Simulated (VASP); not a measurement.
# In3SbAs2 (P3m1) in VASP: settings compared, part 3 of 3

VASP 6.6.1. Earlier steps stand in the parts before.

## Step 4: Relaxation of cell and atoms, PBE

This run uses another cell than the first one, of 28.48 Å³/atom.

INCAR

```
SYSTEM = In3SbAs2
PREC     = Accurate       ! precision mode
ENCUT    = 600            ! plane-wave cutoff, eV
EDIFF    = 1E-7           ! SCF threshold, eV
ISMEAR   = -1             ! smearing method
SIGMA    = 0.02           ! smearing width, eV
LREAL    = .FALSE.        ! projectors in reciprocal space
LASPH    = .TRUE.         ! aspherical terms in the spheres
NELM     = 80             ! most SCF steps
ALGO     = Normal         ! electronic algorithm
ISIF     = 3              ! what is computed and relaxed
LWAVE    = .FALSE.        ! write WAVECAR
LCHARG   = .FALSE.        ! write CHGCAR
GGA      = PE             ! functional
IBRION   = 2              ! ionic algorithm
NSW      = 80             ! ionic steps
EDIFFG   = -0.005         ! ionic threshold
```

KPOINTS

```
Automatic mesh
0
G
  6 6 2
  0 0 0
```

POSCAR

```
In3SbAs2
1.0
    4.3185592827      0.0000000000      0.0000000000
   -2.1592796414      3.7399820466      0.0000000000
    0.0000000000      0.0000000000     10.5782666667
As Sb In
2 1 3
Direct
    0.0000000000      0.0000000000      0.0000000000
    0.3333333333      0.6666666667      0.3333333333
    0.6666666667      0.3333333333      0.6666666667
    0.3333333333      0.6666666667      0.0833333333
    0.6666666667      0.3333333333      0.4166666667
    0.0000000000      0.0000000000      0.7500000000
```

Potentials or basis: VASP PAW PBE potentials, release 64 (As, Sb, In_d).

The run is started by

```console
> cat potpaw_PBE.64/As/POTCAR potpaw_PBE.64/Sb/POTCAR potpaw_PBE.64/In_d/POTCAR > POTCAR
> mpirun -np 1 vasp_std > vasp.out
```

OUTCAR:

```text
SYSTEM = In3SbAs2
   PREC = Accurate
   ENCUT = 600
   EDIFF = 1E-7
   ISMEAR = -1
   LREAL = .FALSE.
   LASPH = .TRUE.
   NELM = 80
   ISIF = 3
   GGA = PE
   IBRION = 2
   NSW = 80
   EDIFFG = -0.005

 ion  position               nearest neighbor table
   1  0.000  0.000  0.000-   4 2.64   4 2.64   4 2.64   6 2.64
   2  0.333  0.667  0.333-   5 2.64   5 2.64   4 2.64   5 2.64
   3  0.667  0.333  0.667-   6 2.64   6 2.64   6 2.64   5 2.64
   4  0.333  0.667  0.083-   1 2.64   1 2.64   1 2.64   2 2.64
   5  0.667  0.333  0.417-   2 2.64   2 2.64   3 2.64   2 2.64
   6  0.000  0.000  0.750-   3 2.64   3 2.64   3 2.64   1 2.64

  LATTYP: Found a hexagonal cell.
 ALAT       =     4.3185592827
 C/A-ratio  =     2.4494897428

  Lattice vectors:

 A1 = (   4.3185592827,   0.0000000000,   0.0000000000)
 A2 = (  -2.1592796414,   3.7399820466,   0.0000000000)
 A3 = (   0.0000000000,   0.0000000000,  10.5782666667)

Analysis of symmetry for initial positions (statically):
=====================================================================
 Subroutine PRICEL returns:
 Original cell was already a primitive cell.

 Routine SETGRP: Setting up the symmetry group for a
 hexagonal supercell.

 Subroutine GETGRP returns: Found  6 space group operations
 (whereof  6 operations were pure point group operations)
 out of a pool of 24 trial point group operations.

The static configuration has the point symmetry C_3v.

Analysis of symmetry for dynamics (positions and initial velocities):
=====================================================================
 Subroutine PRICEL returns:
 Original cell was already a primitive cell.

 Routine SETGRP: Setting up the symmetry group for a
 hexagonal supercell.

 Subroutine GETGRP returns: Found  6 space group operations
 (whereof  6 operations were pure point group operations)
 out of a pool of 24 trial point group operations.

The dynamic configuration has the point symmetry C_3v.

 Subroutine INISYM returns: Found  6 space group operations
 (whereof  6 operations are pure point group operations),
 and found     1 'primitive' translations

----------------------------------------------------------------------------------------

                                     Primitive cell

  volume of cell :     170.8531

  direct lattice vectors                    reciprocal lattice vectors
     4.318559283  0.000000000  0.000000000     0.231558706  0.133690481  0.000000000
    -2.159279641  3.739982047  0.000000000     0.000000000  0.267380963  0.000000000
     0.000000000  0.000000000 10.578266667     0.000000000  0.000000000  0.094533446

  length of vectors
     4.318559283  4.318559283 10.578266667     0.267380963  0.267380963  0.094533446

  position of ions in fractional coordinates (direct lattice)
     0.000000000  0.000000000  0.000000000
     0.333333333  0.666666667  0.333333333
     0.666666667  0.333333333  0.666666667
     0.333333333  0.666666667  0.083333333
     0.666666667  0.333333333  0.416666667
     0.000000000  0.000000000  0.750000000

  ion indices of the primitive-cell ions
   primitive index   ion index
                 1           1
                 2           2
                 3           3
                 4           4
                 5           5
                 6           6

----------------------------------------------------------------------------------------

 KPOINTS: Automatic mesh

Automatic generation of k-mesh.
 Grid dimensions read from file:
 generate k-points for:    6    6    2

 Generating k-lattice:
[... 23 lines left out ...]
  0.166667  0.166667  0.000000      6.000000
  0.333333  0.166667  0.000000     12.000000
  0.333333  0.333333  0.000000      2.000000
  0.000000  0.000000  0.500000      1.000000
  0.166667  0.000000  0.500000      6.000000
  0.333333 -0.000000  0.500000      6.000000
  0.500000  0.000000  0.500000      3.000000
  0.166667  0.166667  0.500000      6.000000
  0.333333  0.166667  0.500000     12.000000
  0.333333  0.333333  0.500000      2.000000
   k-points           NKPTS =     14   k-points in BZ     NKDIM =     14   number of bands    NBANDS=     32
   number of dos      NEDOS =    301   number of ions     NIONS =      6
   total plane-waves  NPLWV = 116640
   dimension x,y,z NGX =    36 NGY =   36 NGZ =   90
   dimension x,y,z NGXF=    72 NGYF=   72 NGZF=  180
   ions per type =               2   1   3
   NGX,Y,Z   is equivalent  to a cutoff of  13.86, 13.86, 14.14 a.u.
   NGXF,Y,Z  is equivalent  to a cutoff of  27.72, 27.72, 28.29 a.u.
 SYSTEM =  In3SbAs2
   PREC   = accura    normal or accurate (medium, high low for compatibility)
   ISTART =      0    job   : 0-new  1-cont  2-samecut
   ICHARG =      2    charge: 1-file 2-atom 10-const
   ISPIN  =      1    spin polarized calculation?
   LNONCOLLINEAR =      F non collinear calculations
   LSORBIT =      F    spin-orbit coupling
   LASPH  =      T    aspherical Exc in radial PAW
   ENCUT  =  600.0 eV  44.10 Ry    6.64 a.u.   8.63  8.63 21.13*2*pi/ulx,y,z
   NELM   =     80;   NELMIN=  2; NELMDL= -5     # of ELM steps
   EDIFF  = 0.1E-06   stopping-criterion for ELM
   LREAL  =      F    real-space projection
   EDIFFG = -.5E-02   stopping-criterion for IOM
   NSW    =     80    number of steps for IOM
   IBRION =      2    ionic relax: 0-MD 1-quasi-New 2-CG
   NFREE  =      1    steps in history (QN), initial steepest desc. (CG)
   ISIF   =      3    stress and relaxation
   ISYM   =      2    0-nonsym 1-usesym 2-fastsym
   POTIM  = 0.5000    time-step for ionic-motion
   TEBEG  =    0.0;   TEEND  =   0.0 temperature during run
   PSTRESS=    0.0 pullay stress
   NELECT =      54.0000    total number of electrons
   NUPDOWN=      -1.0000    fix difference up-down
   EMIN   =  10.00;   EMAX   =-10.00  energy-range for DOS
   EFERMI =   0.00;   METHOD = LEGACY
   ISMEAR =    -1;   SIGMA  =   0.02  broadening in eV -4-tet -1-fermi 0-gaus
   EFERMI_NEDOS =   21; number of points for ismear=-14 and -15
   IALGO  =     38    algorithm
   IMIX   =      4    mixing-type and parameters
     AMIX     =   0.40;   BMIX     =  1.00
     AMIX_MAG =   1.60;   BMIX_MAG =  1.00
  volume/ion in A,a.u.               =      28.48       192.16
  Fermi-wavevector in a.u.,A,eV,Ry     =   1.115146  2.107321 16.919537  1.243551
  Thomas-Fermi vector in A             =   2.251748
   LORBIT       =      0    0 simple, 1 ext, 2 COOP (PROOUT), +10 PAW based schemes
   GGA     = PE    functional components
   LHFCALC =     F    Hartree Fock is set to
   AEXX    =    0.0000 exact exchange contribution
   IVDW    =     0    specifies the selected vdW correction
   LEPSILON=     F    determine dielectric tensor
   LRPA    =     F    only Hartree local field effects (RPA)
 conjugate gradient relaxation of ions
 non-spin polarized calculation
  energy-cutoff  :      600.00
  volume of cell :      170.85
 maximum number of plane-waves:      5742
 NGX is ok and might be reduce to    36
   NGX = 17   NGY = 17   NGZ = 43

--------------------------------------- Ionic step        1  -------------------------------------------

 number of electron      53.9999989 magnetization

 Free energy of the ion-electron system (eV)
  ---------------------------------------------------
  ext. energy  EPLUGINS =         0.00000000
  ---------------------------------------------------
  free energy    TOTEN  =       -21.67753826 eV

  energy without entropy =      -21.67658678  energy(sigma->0) =      -21.67706252

 E-fermi :   5.2356     XC(G=0):  -9.1324

 val. band max:        5.2314126477   @ k =   0.0000   0.0000   0.0000
 cond. band min:       5.9765213197   @ k =   0.0000   0.0000   0.5000
 fundamental gap:      0.7451086720
 Fermi energy:         5.2356254045

 k-point     1 :       0.0000    0.0000    0.0000
  band No.  band energies     occupation
      1      -9.5832      2.00000
      2      -9.5624      2.00000
      3      -9.5624      2.00000
      4      -9.4646      2.00000
      5      -9.4142      2.00000
      6      -9.4142      2.00000
[... 592 lines left out ...]
  FREE ENERGIE OF THE ION-ELECTRON SYSTEM (eV)
  ---------------------------------------------------
  free  energy   TOTEN  =       -22.1705045009 eV

  energy  without entropy=      -22.1696774359  energy(sigma->0) =      -22.17009097

[... ionic steps 4 to 13 ...]

--------------------------------------- Ionic step       14  -------------------------------------------

 number of electron      53.9999999 magnetization

------------------------ aborting loop because EDIFF is reached ----------------------------------------
[... 75 lines left out ...]
--------------------------------------- Ionic step       16  -------------------------------------------

 number of electron      53.9999999 magnetization

 Free energy of the ion-electron system (eV)
  ---------------------------------------------------
  ext. energy  EPLUGINS =         0.00000000
  ---------------------------------------------------
  free energy    TOTEN  =       -22.23957966 eV

  energy without entropy =      -22.23875530  energy(sigma->0) =      -22.23916748

 E-fermi :   4.2904     XC(G=0):  -8.6453

 val. band max:        4.2897555850   @ k =   0.0000   0.0000   0.0000
 cond. band min:       4.4498870268   @ k =   0.0000   0.0000   0.5000
 fundamental gap:      0.1601314417
 Fermi energy:         4.2903852275

 k-point     1 :       0.0000    0.0000    0.0000
  band No.  band energies     occupation
      1     -10.4302      2.00000
      2     -10.3848      2.00000
      3     -10.3625      2.00000
      4     -10.3625      2.00000
      5     -10.3354      2.00000
      6     -10.3354      2.00000
[... 512 lines left out ...]
  FREE ENERGIE OF THE ION-ELECTRON SYSTEM (eV)
  ---------------------------------------------------
  free  energy   TOTEN  =       -22.2395796638 eV

  energy  without entropy=      -22.2387552973  energy(sigma->0) =      -22.23916748

 reached required accuracy - stopping structural energy minimisation
```

Run time: 17 min. Hardware: 1 thread of Intel Xeon Platinum 8259CL at 2.50GHz (Skylake/Cascade Lake), shared host; peak memory 0.41 GiB.

What came out:

```
Free energy                           : -22.2396 eV
Relaxed volume                        : 31.89 Å³/atom
Relaxed cell                          : a = 4.484 Å, b = 4.484 Å, c = 10.988 Å, α = 90.00°, β = 90.00°, γ = 120.00°
Space group after relaxing (to 0.1 Å) : P3m1 (No. 156)
Energy gained by relaxing             : 93.7 meV/atom
Ionic steps                           : 16
Pressure after relaxing               : 0.0 GPa
Band gap on the k mesh                : zero (filled and empty bands touch)
```

Forces in eV/Å, atoms in the order of the input:
```
As   0.000  0.000 -0.003
As   0.000  0.000  0.000
Sb   0.000  0.000  0.002
In   0.000  0.000  0.003
In   0.000  0.000 -0.003
In   0.000  0.000  0.001
```

The path:
```tsv
step	energy change (eV)	largest force (eV/Å)	pressure (GPa)	volume (Å³)
1	0.0000	1.2649	7.00	170.85
2	-0.4280	0.3921	-2.20	203.49
3	-0.4930	0.5866	-0.31	193.55
4	-0.5215	0.3839	-0.17	192.68
5	-0.5474	0.4416	0.22	190.65
6	-0.5594	0.1389	-0.06	191.63
7	-0.5595	0.1387	-0.08	191.72
8	-0.5619	0.0241	0.03	191.21
9	-0.5619	0.0253	0.02	191.24
10	-0.5620	0.0160	-0.01	191.36
11	-0.5620	0.0143	-0.01	191.34
12	-0.5620	0.0092	0.00	191.31
13	-0.5620	0.0077	0.00	191.29
14	-0.5620	0.0090	0.01	191.25
15	-0.5620	0.0067	0.01	191.28
16	-0.5620	0.0028	0.00	191.35
```

Final structure:
```cif
data_structure
_symmetry_space_group_name_H-M 'P 1'
_symmetry_Int_Tables_number 1
_cell_length_a 4.4841
_cell_length_b 4.4841
_cell_length_c 10.9883
_cell_angle_alpha 90.000
_cell_angle_beta 90.000
_cell_angle_gamma 120.000
_cell_volume 191.35
loop_
_atom_site_label
_atom_site_type_symbol
_atom_site_fract_x
_atom_site_fract_y
_atom_site_fract_z
_atom_site_occupancy
As1 As 0.00000 0.00000 0.00675 1
As2 As 0.33333 0.66667 0.32743 1
Sb1 Sb 0.66667 0.33333 0.66509 1
In1 In 0.33333 0.66667 0.08300 1
In2 In 0.66667 0.33333 0.40413 1
In3 In 0.00000 0.00000 0.76360 1
```

Caveat: semilocal functionals underestimate gaps, so a narrow gap can read as zero; spin-orbit coupling is left out, which moves the levels of the heavy elements.
